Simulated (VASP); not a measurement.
Input of a VASP 6.6.1 run:

File INCAR:

```
SYSTEM = PaBr2
PREC = Accurate ; ENCUT = 500
EDIFF = 1E-6 ; ISMEAR = 0
SIGMA = 0.05 ; LREAL = .False.
LASPH = .True. ; NELM = 200
ALGO = Normal ; ISIF = 2
LWAVE = .False. ; LCHARG = .False.
ISPIN = 2 ; MAGMOM = 0.05 0 0
LORBIT = 11 ; LMAXMIX = 6
GGA = PE ; NBANDS = 24
GGA_COMPAT = .False.
```

The input KPOINTS:

```
regular mesh
0
Gamma
  12 12 4
  0 0 0
```

File POSCAR:

```
PaBr2
1.0
    3.5519494406      0.0000000000      0.0000000000
   -1.7759747203      3.0760784485      0.0000000000
    0.0000000000      0.0000000000     11.8139481897
Pa Br
1 2
Direct
    0.0000000000      0.0000000000      0.0000000000
    0.3333333333      0.6666666667      0.1792874430
    0.6666666667      0.3333333333      0.8207125570
```

Potentials or basis: VASP PAW PBE potentials, release 64 (Pa, Br).

Launch:

```sh
$ cat potpaw_PBE.64/Pa/POTCAR potpaw_PBE.64/Br/POTCAR > POTCAR
$ mpirun -np 1 vasp_std > vasp.out
```

(1) Predict the net moment.

(2) Estimate the pressure.

Answers

(1) 0.00 μB per cell.

(2) 0.0 GPa.

The PBE single point behind this (3 atoms in its input) took 9.6 min of wall time on one MPI rank of Intel Xeon 8259CL. The host was shared, so the time is rough.
